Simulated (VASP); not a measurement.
# Rb in VASP: further runs

Rb is run at these levels: PBE; tasks: single point.

Everything below comes from runs of VASP 6.6.1. Logs are shortened: lines on timing, memory, paths and dates and some standing lists are left out, and cuts for length are marked.

### Step 1. The cell of the first run

Symmetry: I4/mmm, No. 139, tetragonal system. Conventional cell: a = 5.909 Å, b = 5.909 Å, c = 5.462 Å, α = 90.00°, β = 90.00°, γ = 90.00°.

### Step 2. Single point, PBE

File INCAR:

```
SYSTEM = Rb
PREC = Accurate
ENCUT = 520
EDIFF = 1E-7
ISMEAR = -1
SIGMA = 0.05
LREAL = .False.
LASPH = .True.
NELM = 100
ALGO = Fast
ISIF = 2
LWAVE = .False.
LCHARG = .False.
GGA = PE
NBANDS = 10
```

File KPOINTS:

```
Automatic mesh
0
Gamma
  6 6 6
  0 0 0
```

File POSCAR:

```
Rb
1.0
   -2.9545118615      2.9545118615      2.7308451955
    2.9545118615     -2.9545118615      2.7308451955
    2.9545118615      2.9545118615     -2.7308451955
Rb
1
Direct
    0.0000000000      0.0000000000      0.0000000000
```

Potentials or basis: VASP PAW PBE potentials, release 64 (Rb_sv).

Command:

```
> cat potpaw_PBE.64/Rb_sv/POTCAR > POTCAR
> mpirun -np 1 vasp_std > vasp.out
```

OUTCAR:

```text
SYSTEM = Rb
   PREC = Accurate
   ENCUT = 520
   EDIFF = 1E-7
   ISMEAR = -1
   LREAL = .False.
   LASPH = .True.
   NELM = 100
   ISIF = 2
   GGA = PE

 ion  position               nearest neighbor table
   1  0.000  0.000  0.000-

  LATTYP: Found a body centered tetragonal cell.
 ALAT       =     5.9090237230
 C/A-ratio  =     0.9242965754

  Lattice vectors:

 A1 = (  -2.9545118615,   2.9545118615,   2.7308451955)
 A2 = (   2.9545118615,  -2.9545118615,   2.7308451955)
 A3 = (   2.9545118615,   2.9545118615,  -2.7308451955)

Analysis of symmetry for initial positions (statically):
=====================================================================
 Subroutine PRICEL returns:
 Original cell was already a primitive cell.

 Routine SETGRP: Setting up the symmetry group for a
 body centered tetragonal supercell.

 Subroutine GETGRP returns: Found 16 space group operations
 (whereof 16 operations were pure point group operations)
 out of a pool of 16 trial point group operations.

The static configuration has the point symmetry D_4h.

Analysis of symmetry for dynamics (positions and initial velocities):
=====================================================================
 Subroutine PRICEL returns:
 Original cell was already a primitive cell.

 Routine SETGRP: Setting up the symmetry group for a
 body centered tetragonal supercell.

 Subroutine GETGRP returns: Found 16 space group operations
 (whereof 16 operations were pure point group operations)
 out of a pool of 16 trial point group operations.

The dynamic configuration has the point symmetry D_4h.

 Subroutine INISYM returns: Found 16 space group operations
 (whereof 16 operations are pure point group operations),
 and found     1 'primitive' translations

----------------------------------------------------------------------------------------

                                     Primitive cell

  volume of cell :      95.3517

  direct lattice vectors                    reciprocal lattice vectors
    -2.954511861  2.954511861  2.730845196     0.000000000  0.169232693  0.183093498
     2.954511861 -2.954511861  2.730845196     0.169232693  0.000000000  0.183093498
     2.954511861  2.954511861 -2.730845196     0.169232693  0.169232693  0.000000000

  length of vectors
     4.991572514  4.991572514  4.991572514     0.249324956  0.249324956  0.239331170

  position of ions in fractional coordinates (direct lattice)
     0.000000000  0.000000000  0.000000000
[... 75 lines left out ...]
   NELM   =    100;   NELMIN=  2; NELMDL= -5     # of ELM steps
   EDIFF  = 0.1E-06   stopping-criterion for ELM
   LREAL  =      F    real-space projection
   EDIFFG = 0.1E-05   stopping-criterion for IOM
   NSW    =      0    number of steps for IOM
   IBRION =     -1    ionic relax: 0-MD 1-quasi-New 2-CG
   NFREE  =      0    steps in history (QN), initial steepest desc. (CG)
   ISIF   =      2    stress and relaxation
   ISYM   =      2    0-nonsym 1-usesym 2-fastsym
   POTIM  = 0.5000    time-step for ionic-motion
   TEBEG  =    0.0;   TEEND  =   0.0 temperature during run
   PSTRESS=    0.0 pullay stress
   NELECT =       9.0000    total number of electrons
   NUPDOWN=      -1.0000    fix difference up-down
   EMIN   =  10.00;   EMAX   =-10.00  energy-range for DOS
   EFERMI =   0.00;   METHOD = LEGACY
   ISMEAR =    -1;   SIGMA  =   0.05  broadening in eV -4-tet -1-fermi 0-gaus
   EFERMI_NEDOS =   21; number of points for ismear=-14 and -15
   IALGO  =     68    algorithm
   IMIX   =      4    mixing-type and parameters
     AMIX     =   0.40;   BMIX     =  1.00
     AMIX_MAG =   1.60;   BMIX_MAG =  1.00
  volume/ion in A,a.u.               =      95.35       643.47
  Fermi-wavevector in a.u.,A,eV,Ry     =   0.745383  1.408570  7.559340  0.555596
  Thomas-Fermi vector in A             =   1.840957
   LORBIT       =      0    0 simple, 1 ext, 2 COOP (PROOUT), +10 PAW based schemes
   GGA     = PE    functional components
   LHFCALC =     F    Hartree Fock is set to
   AEXX    =    0.0000 exact exchange contribution
   IVDW    =     0    specifies the selected vdW correction
   LEPSILON=     F    determine dielectric tensor
   LRPA    =     F    only Hartree local field effects (RPA)
 non-spin polarized calculation
 RMM-DIIS sequential band-by-band and
  energy-cutoff  :      520.00
  volume of cell :       95.35
 maximum number of plane-waves:      2602
 NGX is ok and might be reduce to    40

 number of electron       9.0000000 magnetization

 Free energy of the ion-electron system (eV)
  ---------------------------------------------------
  ext. energy  EPLUGINS =         0.00000000
  ---------------------------------------------------
  free energy    TOTEN  =        -0.92704916 eV

  energy without entropy =       -0.91416743  energy(sigma->0) =       -0.92060830

 E-fermi :  -0.0814     XC(G=0):  -5.3549

 val. band max:       -0.1333033325   @ k =   0.5000   0.3333   0.0000
 cond. band min:      -0.0714829821   @ k =   0.5000   0.1667   0.0000
 fundamental gap:      0.0618203504
 Fermi energy:        -0.0813815505

 k-point     1 :       0.0000    0.0000    0.0000
  band No.  band energies     occupation
      1     -29.0172      2.00000
      2     -13.0641      2.00000
      3     -13.0641      2.00000
      4     -13.0628      2.00000
      5      -2.0004      2.00000
      6       3.2941      0.00000
      7       3.6979      0.00000
      8       3.6979      0.00000
      9       4.1709      0.00000
     10       4.7182      0.00000
[... 287 lines left out ...]
 k-point    24 :      -0.1667   -0.3333    0.1667
  band No.  band energies     occupation
      1     -29.0139      2.00000
      2     -13.1232      2.00000
      3     -13.0931      2.00000
      4     -13.0818      2.00000
      5      -0.4326      1.99822
      6       1.8040      0.00000
      7       2.6262      0.00000
      8       3.1074      0.00000
      9       4.5059      0.00000
     10       4.7174      0.00000

 [... further k-points ...]
[... 5 lines left out ...]
  --------------------------------------------------------------------------------------
  -------------------------------------------------------------------------------------
  Total       -0.0576980     -0.0576980     -0.0584321      0.0000000     -0.0000000     -0.0000000
  in kB       -0.9694888     -0.9694888     -0.9818244      0.0000000     -0.0000000     -0.0000000
  external PRESSURE =      -0.9736007 kB  Pullay stress =       0.0000000 kB

 VOLUME and BASIS-vectors are now :
 -----------------------------------------------------------------------------
  energy-cutoff  :      520.00
  volume of cell :       95.35
      direct lattice vectors                 reciprocal lattice vectors
    -2.954511861  2.954511861  2.730845196     0.000000000  0.169232693  0.183093498
     2.954511861 -2.954511861  2.730845196     0.169232693  0.000000000  0.183093498
     2.954511861  2.954511861 -2.730845196     0.169232693  0.169232693  0.000000000

 POSITION                                       TOTAL-FORCE (eV/Angst)
 -----------------------------------------------------------------------------------
      0.00000      0.00000      0.00000        -0.000000     -0.000000      0.000000
 -----------------------------------------------------------------------------------
    total drift:                                0.000000      0.000000     -0.000000

  FREE ENERGIE OF THE ION-ELECTRON SYSTEM (eV)
  ---------------------------------------------------
  free  energy   TOTEN  =        -0.9270491645 eV

  energy  without entropy=       -0.9141674271  energy(sigma->0) =       -0.92060830
```

OSZICAR:

```text
N       E                     dE             d eps       ncg     rms          rms(c)
DAV:   1     0.458181791975E+02    0.45818E+02   -0.32117E+03   600   0.653E+02
DAV:   2     0.206149410765E+01   -0.43757E+02   -0.42916E+02   690   0.129E+02
DAV:   3    -0.767071424968E+00   -0.28286E+01   -0.28175E+01   734   0.343E+01
DAV:   4    -0.923791199077E+00   -0.15672E+00   -0.15615E+00   904   0.664E+00
DAV:   5    -0.925154671989E+00   -0.13635E-02   -0.13633E-02   748   0.690E-01    0.116E+00
RMM:   6    -0.925872375424E+00   -0.71770E-03   -0.13359E-03   678   0.238E-01    0.705E-01
RMM:   7    -0.926925794511E+00   -0.10534E-02   -0.32449E-03   703   0.355E-01    0.470E-02
RMM:   8    -0.927043957087E+00   -0.11816E-03   -0.20582E-04   808   0.964E-02    0.739E-03
RMM:   9    -0.927047458868E+00   -0.35018E-05   -0.44338E-05   984   0.336E-02    0.602E-03
RMM:  10    -0.927048675390E+00   -0.12165E-05   -0.85788E-06  1025   0.146E-02    0.408E-03
RMM:  11    -0.927048911638E+00   -0.23625E-06   -0.29412E-06  1037   0.789E-03    0.235E-03
RMM:  12    -0.927049028332E+00   -0.11669E-06   -0.87319E-07   902   0.436E-03    0.479E-04
RMM:  13    -0.927049131223E+00   -0.10289E-06   -0.39711E-07   828   0.295E-03    0.183E-04
RMM:  14    -0.927049164452E+00   -0.33229E-07   -0.15252E-07   738   0.190E-03
   1 F= -.92704916E+00 E0= -.92060830E+00  d E =-.128817E-01
```

Wall time 21 s (1 thread of Intel Xeon Platinum 8559C (Emerald Rapids), shared host); peak memory 0.23 GiB.

What came out:

```yaml
Free_energy: -0.9270 eV
Pressure: -0.1 GPa
Band_gap_on_the_k_mesh: zero (an odd number of electrons rules out a gap without spin polarisation)
```

### Step 3. Single point, PBE

File INCAR:

```
PREC = Accurate
ENCUT = 520
EDIFF = 1E-6
ISMEAR = -1
SIGMA = 0.05
LREAL = F
LASPH = T
NELM = 60
ALGO = Normal
ISIF = 2
LWAVE = F
LCHARG = F
GGA = PE
NBANDS = 10
```

File KPOINTS:

```
regular mesh
0
Gamma
  8 8 8
```

POSCAR is that of step 2.

Potentials or basis: VASP PAW PBE potentials, release 64 (Rb_sv).

Command:

```
> cat potpaw_PBE.64/Rb_sv/POTCAR > POTCAR
> mpirun -np 1 vasp_std > vasp.out
```

Wall time 25 s (1 thread of Intel Xeon Platinum 8559C (Emerald Rapids), shared host); peak memory 0.25 GiB.

Results (log left out):

```
Free energy            : -0.9340 eV
Pressure               : -0.1 GPa
Band gap on the k mesh : zero (an odd number of electrons rules out a gap without spin polarisation)
```

Levels at points of the mesh, in eV from the Fermi level:
```csv
k point,band 1,band 2,band 3,band 4,band 5,band 6,band 7,band 8
"(0.00, 0.00, 0.00)",-28.93,-12.98,-12.98,-12.98,-1.91,3.38,3.78,3.78
"(0.50, 0.00, 0.00)",-28.93,-13.06,-13.01,-12.98,0.30,0.81,2.45,4.19
"(0.50, 0.50, 0.00)",-28.93,-13.06,-13.00,-12.98,0.15,0.63,2.86,3.99
"(0.50, 0.50, 0.50)",-28.93,-13.04,-13.04,-13.03,1.19,1.37,2.88,2.88
```

### Step 4. Single point, PBE

File INCAR:

```
SYSTEM = Rb
  PREC = Accurate
  ENCUT = 520
  EDIFF = 1E-7
  ISMEAR = -1
  SIGMA = 0.05
  LREAL = .FALSE.
  LASPH = .TRUE.
  NELM = 60
  ALGO = Fast
  ISIF = 2
  LWAVE = .FALSE.
  LCHARG = .FALSE.
  GGA = PE
  NBANDS = 10
```

File KPOINTS:

```
regular mesh
0
G
  5 5 5
  0 0 0
```

File POSCAR:

```
Rb
1.0
   -2.9018470000      2.8693060000      2.7765070000
    2.9545430000     -2.8932210000      2.8593930000
    2.9098850000      2.9012590000     -2.8023810000
Rb
1
Direct
   -0.0056280000      0.0025700000     -0.0038240000
```

Command:

```
> cat potpaw_PBE.64/Rb_sv/POTCAR > POTCAR
> mpirun -np 1 vasp_std > vasp.out
```

Run time: 40 s. Hardware: 1 thread of Intel Xeon Platinum 8559C (Emerald Rapids), shared host; peak memory 0.25 GiB.

It converged, with:

- Free energy: -0.9436 eV
- Pressure: -0.1 GPa
- Band gap on the k mesh: zero (an odd number of electrons rules out a gap without spin polarisation)

Stress tensor (GPa, compression positive):
```
-0.04 -0.01 -0.04
-0.01 -0.14  0.02
-0.04  0.02 -0.21
```

Levels at points of the mesh, in eV from the Fermi level:
```tsv
k point	band 1	band 2	band 3	band 4	band 5	band 6	band 7	band 8	band 9
(0.00, 0.00, 0.00)	-28.96	-13.01	-13.01	-13.01	-1.94	3.49	3.62	3.70	4.39
```

### Step 5. Overview

| cell | k mesh | gap on the mesh (eV) | pressure (GPa) |
| --- | --- | --- | --- |
| a = 4.992 Å, angles 107.4, 107.4, 113.7°, 1 atom | 6 × 6 × 6 | none | -0.1 |
| a = 4.992 Å, angles 107.4, 107.4, 113.7°, 1 atom | 8 × 8 × 8 | none | -0.1 |
| a = 4.936, b = 5.028, c = 4.974 Å, angles 108.2, 108.8, 111.1°, 1 atom | 5 × 5 × 5 | none | -0.1 |

Alike in all rows: task single point; level PBE; potentials or basis VASP PAW PBE potentials, release 64 (Rb_sv); no spin polarisation; cutoff (eV) 520; smearing fermi-dirac 0.05 eV.

Absolute energies hang on the potentials; compare differences alone.

The gap in the log of VASP goes by the Fermi energy; the results here count the filled bands.